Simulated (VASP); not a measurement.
Te2Mo, 3 atoms in the cell. The cell holds a slab with vacuum, 3 atoms: a = 3.456 Å, b = 3.456 Å, c = 25.560 Å, α = 90.00°, β = 90.00°, γ = 120.00°. 

- Program: VASP 6.6.1
- Task: single point
- Functional: PBEsol
- Potentials or basis: VASP PAW PBE potentials, release 64 (Te, Mo_sv)
- Cutoff: 400 eV
- k mesh: 12 × 12 × 1
- Occupations: gaussian, width 0.04 eV
- Spin: no spin polarisation
- Dipole correction: yes
- Further INCAR settings: ALGO = Normal; EDIFF = 1e-06; NBANDS = 20; NELMDL = -8

Potentials or basis: VASP PAW PBE potentials, release 64 (Te, Mo_sv).

Launch:

```sh
$ cat potpaw_PBE.64/Te/POTCAR potpaw_PBE.64/Mo_sv/POTCAR > POTCAR
$ mpirun -np 1 vasp_std > vasp.out
```

Hardware: 1 thread of Intel Xeon 8481C, with other jobs on the host.

Problem. How long does it take, and how much memory?

Solution. Run time: 100 s on 1 thread of Intel Xeon 8481C (shared host), peak memory 0.32 GiB. Counts: scf iterations 26, k points 19.
